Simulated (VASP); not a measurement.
# FeGe (P2_13) in VASP: single point with PBE

Aim: the single point of FeGe with PBE.

All numbers are computed with VASP 6.6.1; they aren't measurements. Logs are shortened: lines on timing, memory, paths and dates and some standing lists are left out, and cuts for length are marked.

### Step 1. The cell of the first run

The structure is cubic, space group P2_13 (No. 198). Conventional cell: a = 4.663 Å, b = 4.663 Å, c = 4.663 Å, α = 90.00°, β = 90.00°, γ = 90.00°. Fe (site symmetry 3) has 7 Ge at 2.37 to 2.63 Å and 6 Fe at 2.86 Å within 3.1 Å. Within 3.1 Å of Ge (site symmetry 3) lie 7 Fe at 2.37 to 2.63 Å and 6 Ge at 2.89 Å.

### Step 2. Single point, PBE, collinear spin, ferromagnetic start

Input file INCAR:

```
SYSTEM = FeGe
ALGO = Normal
EDIFF = 1E-6
ENCUT = 520
GGA = PE
ISIF = 2
ISMEAR = 0
ISPIN = 2
KPAR = 4
LASPH = .TRUE.
LCHARG = .FALSE.
LMAXMIX = 4
LORBIT = 11
LREAL = Auto
LWAVE = .FALSE.
MAGMOM = 2.5 2.5 2.5 2.5 2.5 2.5 2.5 2.5 0 0 0 0 0 0 0 0
NBANDS = 106
NELM = 150
PREC = Accurate
SIGMA = 0.05
```

Input file KPOINTS:

```
k-points
0
G
  6 6 6
  0 0 0
```

Input file POSCAR:

```
FeGe
1.0
    0.0000000000      4.6626167221      4.6626167221
    4.6626167221      0.0000000000      4.6626167221
    4.6626167221      4.6626167221      0.0000000000
Fe Ge
8 8
Direct
    0.0674550664      0.0674550664      0.0674550664
    0.5674550664      0.0674550664      0.2976348007
    0.2976348007      0.5674550664      0.0674550664
    0.0674550664      0.2976348007      0.5674550664
    0.5674550664      0.5674550664      0.5674550664
    1.0674550664      0.5674550664      0.7976348007
    0.7976348007      1.0674550664      0.5674550664
    0.5674550664      0.7976348007      1.0674550664
    0.4208811927      0.4208811927      0.4208811927
   -0.0791188073      0.4208811927      0.2373564220
    0.2373564220     -0.0791188073      0.4208811927
    0.4208811927      0.2373564220     -0.0791188073
    0.9208811927      0.9208811927      0.9208811927
    0.4208811927      0.9208811927      0.7373564220
    0.7373564220      0.4208811927      0.9208811927
    0.9208811927      0.7373564220      0.4208811927
```

Potentials or basis: VASP PAW PBE potentials, release 64 (Fe, Ge_d).

On the command line:

```bash
$ cat potpaw_PBE.64/Fe/POTCAR potpaw_PBE.64/Ge_d/POTCAR > POTCAR
$ mpirun -np 4 vasp_std > vasp.out
```

OUTCAR:

```text
SYSTEM = FeGe
   EDIFF = 1E-6
   ENCUT = 520
   GGA = PE
   ISIF = 2
   ISMEAR = 0
   ISPIN = 2
   LASPH = .TRUE.
   LORBIT = 11
   LREAL = Auto
   NELM = 150
   PREC = Accurate

 ion  position               nearest neighbor table
   1  0.067  0.067  0.067-  13 2.37  14 2.43  15 2.43  16 2.43  11 2.63  12 2.63  10 2.63   7 2.86
                             8 2.86   6 2.86   4 2.86   3 2.86   2 2.86
   2  0.567  0.067  0.298-  14 2.37  11 2.43  16 2.43   9 2.43  12 2.63  13 2.63  15 2.63   8 2.86
                             1 2.86   3 2.86   7 2.86   5 2.86   4 2.86
   3  0.298  0.567  0.067-  15 2.37  12 2.43  14 2.43   9 2.43  10 2.63  13 2.63  16 2.63   8 2.86
                             1 2.86   4 2.86   6 2.86   5 2.86   2 2.86
   4  0.067  0.298  0.567-  16 2.37  10 2.43  15 2.43   9 2.43  11 2.63  13 2.63  14 2.63   7 2.86
                             1 2.86   2 2.86   6 2.86   3 2.86   5 2.86
   5  0.567  0.567  0.567-   9 2.37  10 2.43  11 2.43  12 2.43  14 2.63  15 2.63  16 2.63   3 2.86
                             4 2.86   2 2.86   8 2.86   7 2.86   6 2.86
   6  0.067  0.567  0.798-  10 2.37  15 2.43  12 2.43  13 2.43  16 2.63   9 2.63  11 2.63   7 2.86
                             3 2.86   4 2.86   5 2.86   1 2.86   8 2.86
   7  0.798  0.067  0.567-  11 2.37  16 2.43  10 2.43  13 2.43  14 2.63   9 2.63  12 2.63   8 2.86
                             2 2.86   4 2.86   5 2.86   1 2.86   6 2.86
   8  0.567  0.798  0.067-  12 2.37  14 2.43  11 2.43  13 2.43  15 2.63   9 2.63  10 2.63   6 2.86
                             2 2.86   3 2.86   5 2.86   7 2.86   1 2.86
   9  0.421  0.421  0.421-   5 2.37   4 2.43   2 2.43   3 2.43   6 2.63   7 2.63   8 2.63  10 2.89
                            11 2.89  12 2.89  15 2.89  14 2.89  16 2.89
  10  0.921  0.421  0.237-   6 2.37   4 2.43   5 2.43   7 2.43   3 2.63   8 2.63   1 2.63  12 2.89
                            13 2.89  15 2.89  16 2.89  11 2.89   9 2.89
  11  0.237  0.921  0.421-   7 2.37   2 2.43   5 2.43   8 2.43   4 2.63   6 2.63   1 2.63  10 2.89
                            13 2.89  14 2.89  16 2.89  12 2.89   9 2.89
  12  0.421  0.237  0.921-   8 2.37   3 2.43   5 2.43   6 2.43   2 2.63   7 2.63   1 2.63  11 2.89
                            13 2.89  14 2.89  15 2.89   9 2.89  10 2.89
  13  0.921  0.921  0.921-   1 2.37   8 2.43   7 2.43   6 2.43   2 2.63   3 2.63   4 2.63  14 2.89
                            15 2.89  16 2.89  11 2.89  10 2.89  12 2.89
  14  0.421  0.921  0.737-   2 2.37   8 2.43   1 2.43   3 2.43   7 2.63   4 2.63   5 2.63   9 2.89
                            11 2.89  12 2.89  16 2.89  15 2.89  13 2.89
  15  0.737  0.421  0.921-   3 2.37   6 2.43   1 2.43   4 2.43   8 2.63   2 2.63   5 2.63   9 2.89
                            10 2.89  12 2.89  14 2.89  16 2.89  13 2.89
  16  0.921  0.737  0.421-   4 2.37   7 2.43   1 2.43   2 2.43   6 2.63   3 2.63   5 2.63   9 2.89
                            10 2.89  11 2.89  15 2.89  13 2.89  14 2.89

  LATTYP: Found a face centered cubic cell.
 ALAT       =     9.3252334442

  Lattice vectors:

 A1 = (   0.0000000000,   4.6626167221,   4.6626167221)
 A2 = (   4.6626167221,   0.0000000000,   4.6626167221)
 A3 = (   4.6626167221,   4.6626167221,   0.0000000000)

Analysis of symmetry for initial positions (statically):
=====================================================================
 Subroutine PRICEL returns following result:

  LATTYP: Found a simple cubic cell.
 ALAT       =     4.6626167221
[... 12 lines left out ...]
 Subroutine GETGRP returns: Found 12 space group operations
 (whereof  3 operations were pure point group operations)
 out of a pool of 48 trial point group operations.

The static configuration has the point symmetry C_3 .
 The point group associated with its full space group is T   .

Analysis of symmetry for dynamics (positions and initial velocities):
=====================================================================
 Subroutine PRICEL returns following result:

  LATTYP: Found a simple cubic cell.
 ALAT       =     4.6626167221
[... 12 lines left out ...]
 Subroutine GETGRP returns: Found 12 space group operations
 (whereof  3 operations were pure point group operations)
 out of a pool of 48 trial point group operations.

The dynamic configuration has the point symmetry C_3 .
 The point group associated with its full space group is T   .

Analysis of structural, dynamic, and magnetic symmetry:
=====================================================================
 Subroutine PRICEL returns following result:

  LATTYP: Found a simple cubic cell.
 ALAT       =     4.6626167221
[... 12 lines left out ...]
 Subroutine GETGRP returns: Found 12 space group operations
 (whereof  3 operations were pure point group operations)
 out of a pool of 48 trial point group operations.

The overall configuration has the point symmetry C_3 .
 The point group associated with its full space group is T   .

[... 101 lines left out ...]
   ENCUT  =  520.0 eV  38.22 Ry    6.18 a.u.  12.26 12.26 12.26*2*pi/ulx,y,z
   NELM   =    150;   NELMIN=  2; NELMDL= -5     # of ELM steps
   EDIFF  = 0.1E-05   stopping-criterion for ELM
   LREAL  =      T    real-space projection
   EDIFFG = 0.1E-04   stopping-criterion for IOM
   NSW    =      0    number of steps for IOM
   IBRION =     -1    ionic relax: 0-MD 1-quasi-New 2-CG
   NFREE  =      0    steps in history (QN), initial steepest desc. (CG)
   ISIF   =      2    stress and relaxation
   ISYM   =      2    0-nonsym 1-usesym 2-fastsym
   POTIM  = 0.5000    time-step for ionic-motion
   TEBEG  =    0.0;   TEEND  =   0.0 temperature during run
   PSTRESS=    0.0 pullay stress
   NELECT =     176.0000    total number of electrons
   NUPDOWN=      -1.0000    fix difference up-down
   EMIN   =  10.00;   EMAX   =-10.00  energy-range for DOS
   EFERMI =   0.00;   METHOD = LEGACY
   ISMEAR =     0;   SIGMA  =   0.05  broadening in eV -4-tet -1-fermi 0-gaus
   EFERMI_NEDOS =   21; number of points for ismear=-14 and -15
   IALGO  =     38    algorithm
   IMIX   =      4    mixing-type and parameters
     AMIX     =   0.40;   BMIX     =  1.00
     AMIX_MAG =   1.60;   BMIX_MAG =  1.00
  volume/ion in A,a.u.               =      12.67        85.51
  Fermi-wavevector in a.u.,A,eV,Ry     =   1.561730  2.951242 33.184626  2.439001
  Thomas-Fermi vector in A             =   2.664753
   LORBIT       =     11    0 simple, 1 ext, 2 COOP (PROOUT), +10 PAW based schemes
   GGA     = PE    functional components
   LHFCALC =     F    Hartree Fock is set to
   AEXX    =    0.0000 exact exchange contribution
   IVDW    =     0    specifies the selected vdW correction
   LEPSILON=     F    determine dielectric tensor
   LRPA    =     F    only Hartree local field effects (RPA)
 spin polarized calculation
 Gauss-broadening in eV      SIGMA  =   0.05
  energy-cutoff  :      520.00
  volume of cell :      202.73
 maximum number of plane-waves:      5577
 NGX is ok and might be reduce to    50

 number of electron     176.0000070 magnetization      11.0119320

 number of electron     176.0000066 magnetization       8.3531393

 Free energy of the ion-electron system (eV)
  ---------------------------------------------------
  ext. energy  EPLUGINS =         0.00000000
  ---------------------------------------------------
  free energy    TOTEN  =      -103.64520077 eV

  energy without entropy =     -103.62950257  energy(sigma->0) =     -103.63735167

 E-fermi :   8.2014     XC(G=0): -12.9715

 val. band max:        8.1984981174   @ k =   0.5000   0.3333   0.1667
 cond. band min:       8.2015874083   @ k =   0.1667   0.0000   0.0000
 fundamental gap:      0.0030892909
 Fermi energy:         8.2014403493

 spin component 1

 k-point     1 :       0.0000    0.0000    0.0000
  band No.  band energies     occupation
      1     -16.4686      1.00000
      2     -16.4686      1.00000
      3     -16.4686      1.00000
      4     -16.4445      1.00000
      5     -16.4445      1.00000
      6     -16.4445      1.00000
[... 1843 lines left out ...]
     99       9.9355      0.00000
    100       9.9355      0.00000
 Fermi energy:         8.2014403493

 spin component 2

 k-point     1 :       0.0000    0.0000    0.0000
  band No.  band energies     occupation
      1     -16.4858      1.00000
      2     -16.4858      1.00000
      3     -16.4858      1.00000
      4     -16.4608      1.00000
      5     -16.4608      1.00000
      6     -16.4608      1.00000
[... 1843 lines left out ...]
     99      10.5467      0.00000
    100      10.5467      0.00000
 [bands above 100 left out]

------------------------ aborting loop because EDIFF is reached ----------------------------------------

  FORCE on cell =-STRESS in cart. coord.  units (eV):
  Direction    XX          YY          ZZ          XY          YZ          ZX
  --------------------------------------------------------------------------------------
  -------------------------------------------------------------------------------------
  Total        0.3256485      0.3256485      0.3256485      0.0000000      0.0000000      0.0000000
  in kB        2.5735967      2.5735967      2.5735967      0.0000000      0.0000000      0.0000000
  external PRESSURE =       2.5735967 kB  Pullay stress =       0.0000000 kB

 VOLUME and BASIS-vectors are now :
 -----------------------------------------------------------------------------
  energy-cutoff  :      520.00
  volume of cell :      202.73
      direct lattice vectors                 reciprocal lattice vectors
     0.000000000  4.662616722  4.662616722    -0.107235921  0.107235921  0.107235921
     4.662616722  0.000000000  4.662616722     0.107235921 -0.107235921  0.107235921
     4.662616722  4.662616722  0.000000000     0.107235921  0.107235921 -0.107235921

 POSITION                                       TOTAL-FORCE (eV/Angst)
 -----------------------------------------------------------------------------------
      0.62903      0.62903      0.62903         0.003803      0.003803      0.003803
      1.70227      4.03358      2.96034        -0.003803     -0.003803      0.003803
      2.96034      1.70227      4.03358         0.003803     -0.003803     -0.003803
      4.03358      2.96034      1.70227        -0.003803      0.003803     -0.003803
      5.29165      5.29165      5.29165         0.003803      0.003803      0.003803
      6.36489      4.03358      2.96034        -0.003803     -0.003803      0.003803
[... 8 lines left out ...]
      6.25612      7.73173      5.40042        -0.006101      0.006101      0.006101
      5.40042      6.25612      7.73173         0.006101     -0.006101      0.006101
 -----------------------------------------------------------------------------------
    total drift:                                0.000002      0.000003      0.000002

  FREE ENERGIE OF THE ION-ELECTRON SYSTEM (eV)
  ---------------------------------------------------
  free  energy   TOTEN  =      -103.6452007653 eV

  energy  without entropy=     -103.6295025714  energy(sigma->0) =     -103.63735167

 total charge

# of ion       s       p       d       tot
------------------------------------------
    1        0.380   0.504   6.467   7.351
    2        0.380   0.504   6.467   7.351
    3        0.380   0.504   6.467   7.351
    4        0.380   0.504   6.467   7.351
    5        0.380   0.504   6.467   7.351
    6        0.380   0.504   6.467   7.351
[... 8 lines left out ...]
   15        1.115   1.246  10.120  12.481
   16        1.115   1.246  10.120  12.481
--------------------------------------------------
tot         11.962  14.001 132.696 158.659

 magnetization (x)

# of ion       s       p       d       tot
------------------------------------------
    1       -0.000  -0.005   1.161   1.156
    2       -0.000  -0.005   1.161   1.156
    3       -0.000  -0.005   1.161   1.156
    4       -0.000  -0.005   1.161   1.156
    5       -0.000  -0.005   1.161   1.156
    6       -0.000  -0.005   1.161   1.156
[... 8 lines left out ...]
   15       -0.011  -0.061  -0.006  -0.078
   16       -0.011  -0.061  -0.006  -0.078
--------------------------------------------------
tot         -0.093  -0.525   9.241   8.623
```

Wall time 12 min (4 MPI ranks of Intel Xeon Platinum 8259CL at 2.50GHz (Skylake/Cascade Lake), shared host); peak memory 0.78 GiB.

Results:

```
Free energy                                           : -103.6452 eV
Pressure                                              : 0.3 GPa
Largest force                                         : 0.011 eV/Å
Net moment                                            : 8.35 μB per cell
Site moments                                          : Fe +1.16; Ge -0.08 μB
Valence electrons inside the program's atomic spheres : Fe 7.35; Ge 12.48
```

Forces on the atoms (eV/Å):
```
Fe   0.004  0.004  0.004
Fe  -0.004 -0.004  0.004
Fe   0.004 -0.004 -0.004
Fe  -0.004  0.004 -0.004
Fe   0.004  0.004  0.004
Fe  -0.004 -0.004  0.004
Fe   0.004 -0.004 -0.004
Fe  -0.004  0.004 -0.004
Ge  -0.006 -0.006 -0.006
Ge   0.006  0.006 -0.006
Ge  -0.006  0.006  0.006
Ge   0.006 -0.006  0.006
Ge  -0.006 -0.006 -0.006
Ge   0.006  0.006 -0.006
Ge  -0.006  0.006  0.006
Ge   0.006 -0.006  0.006
```

Levels at points of the mesh, in eV from the Fermi level:
Spin up:
| k point | band 90 | band 91 | band 92 | band 93 | band 94 | band 95 |
| --- | --- | --- | --- | --- | --- | --- |
| (0.00, 0.00, 0.00) | -0.38 | -0.38 | -0.38 | -0.27 | -0.27 | -0.27 |
| (0.50, 0.00, 0.00) | -0.66 | -0.31 | -0.31 | 0.29 | 0.29 | 1.08 |
| (0.50, 0.50, 0.00) | -0.55 | -0.09 | -0.09 | 0.22 | 0.22 | 0.89 |
Spin down:
```csv
k point,band 81,band 82,band 83,band 84,band 85,band 86,band 87,band 88
"(0.00, 0.00, 0.00)",-0.16,-0.16,-0.16,0.15,0.15,0.15,0.28,0.28
"(0.50, 0.00, 0.00)",-0.19,-0.19,-0.06,-0.06,0.00,0.00,0.22,0.22
"(0.50, 0.50, 0.00)",-0.56,-0.56,0.02,0.02,0.05,0.05,0.32,0.32
```
